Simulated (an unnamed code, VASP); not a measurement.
ZrS: VASP beside the unnamed code

Contents of INCAR:

```
SYSTEM = ZrS
PREC     = Accurate       ! precision mode
ENCUT    = 500            ! plane-wave cutoff, eV
EDIFF    = 1E-7           ! SCF threshold, eV
ISMEAR   = -1             ! smearing method
SIGMA    = 0.1            ! smearing width, eV
LREAL    = .FALSE.        ! projectors in reciprocal space
LASPH    = .TRUE.         ! aspherical terms in the spheres
NELM     = 120            ! most SCF steps
ALGO     = Normal         ! electronic algorithm
ISIF     = 3              ! what is computed and relaxed
LWAVE    = .FALSE.        ! write WAVECAR
LCHARG   = .FALSE.        ! write CHGCAR
GGA      = B5             ! functional
ALDAX    = 1.0          
AGGAX    = 1.0          
AGGAC    = 1.0          
ALDAC    = 0.0          
IVDW     = 12             ! dispersion correction
VDW_S6   = 1.0          
VDW_S8   = 2.6996       
VDW_A1   = 0.4298       
VDW_A2   = 4.2359       
IBRION   = 2              ! ionic algorithm
NSW      = 80             ! ionic steps
EDIFFG   = -0.005         ! ionic threshold
GGA_COMPAT= .FALSE.      
NELMIN   = 4
```

Contents of KPOINTS:

```
regular mesh
0
G
  13 13 13
  0 0 0
```

The input POSCAR:

```
ZrS
1.0
    0.0000000000      2.6250000000      2.6250000000
    2.6250000000      0.0000000000      2.6250000000
    2.6250000000      2.6250000000      0.0000000000
Zr S
1 1
Direct
    0.0000000000      0.0000000000      0.0000000000
    0.5000000000      0.5000000000      0.5000000000
```

Input for the unnamed code:

```yaml
crystal:
  lattice:
    - [0.0, 2.625, 2.625]
    - [2.625, 0.0, 2.625]
    - [2.625, 2.625, 0.0]
  atoms:
    - { symbol: Zr, position: [0.0, 0.0, 0.0] }
    - { symbol: S, position: [0.5, 0.5, 0.5] }
kpoints:
  mp_grid:
    grid: [13, 13, 13]
hamiltonian:
  xc: blyp
  dispersion: d3bj
scf:
  occupations:
    method: fermi_dirac
    width: 0.1
relax:
  f_tol: 0.005
  cell: {}
```

Alike in both runs: task relaxation of cell and atoms; functional BLYP; dispersion D3(BJ); k mesh 13 × 13 × 13; occupations fermi-dirac, width 0.1 eV; no spin polarisation.

|  | VASP | unnamed code |
| --- | --- | --- |
| version | VASP 6.6.1 | unnamed code |
| potentials or method | VASP PAW PBE potentials, release 64 (Zr_sv, S), cutoff 500 eV | plane waves, PAW |
| valence electrons in the cell | 18 | 18 |

|  | VASP | unnamed code | unnamed code less VASP |
| --- | --- | --- | --- |
| relaxed volume (Å³/atom) | 17.41 | 17.39 | -0.026 |
| relaxed length of the cell vector where the two differ most in proportion (Å) | 3.665 | 3.664 | -0.0018 |

VASP's potentials were made for PBE, not for BLYP.

Noted on VASP's run: the highest band is partly filled, so the run has too few bands.
